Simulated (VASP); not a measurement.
Write the native input for VASP 6.6.1 that does the following.

| Quantity | Value |
| --- | --- |
| Task | single point |
| Functional | LDA |
| Potentials or basis | VASP PAW LDA potentials, release 64 (Mn_pv, Au) |
| Cutoff | 500 eV |
| k mesh | 8 × 8 × 8 |
| Occupations | fermi-dirac, width 0.1 eV |
| Spin | collinear spin, ferromagnetic start |
| Starting moments | [3.8, 0.0] μB |
| Dipole correction | no |
| Further INCAR settings | ALGO = Normal; EDIFF = 1e-06; NBANDS = 23 |

The structure of MnAu lies in POSCAR:

```
MnAu
1.0
    3.2715628208      0.0000000000      0.0000000000
    0.0000000000      3.2715628208      0.0000000000
    0.0000000000      0.0000000000      3.1443698500
Mn Au
1 1
Direct
    0.5000000000      0.5000000000      0.5000000000
    0.0000000000      0.0000000000      0.0000000000
```

This cell differs from its parent crystal: stretched by -5 % along [0.0, 0.0, 1.0] at fixed volume.

These files were run (other wordings do the same):

INCAR

```
ALGO = Normal
EDIFF = 1E-6
ENCUT = 500
GGA = CA
GGA_COMPAT = False
ISIF = 2
ISMEAR = -1
ISPIN = 2
LASPH = True
LCHARG = False
LMAXMIX = 4
LORBIT = 11
LREAL = False
LWAVE = False
MAGMOM = 3.8 0
NBANDS = 23
NELM = 200
PREC = Accurate
SIGMA = 0.1
```

KPOINTS

```
k-points
0
Gamma
  8 8 8
```

Potentials or basis: VASP PAW LDA potentials, release 64 (Mn_pv, Au).

Command:

```sh
$ cat potpaw_LDA.64/Mn_pv/POTCAR potpaw_LDA.64/Au/POTCAR > POTCAR
$ mpirun -np 1 vasp_std > vasp.out
```

It gave:

The pressure is -13.6 GPa. The band gap on the k mesh is zero (filled and empty bands overlap) and the net moment is 3.97 μB per cell. The site moments are Mn +3.74; Au +0.06 μB and the valence electrons inside the program's atomic spheres are Mn 11.42; Au 9.70.

Caveat: the cell stands under tension; spin-orbit coupling is left out, which moves the levels of the heavy elements.

Wall time 79 s on 1 thread of Intel Xeon 8481C, on a shared host, peak memory 0.2 GiB.
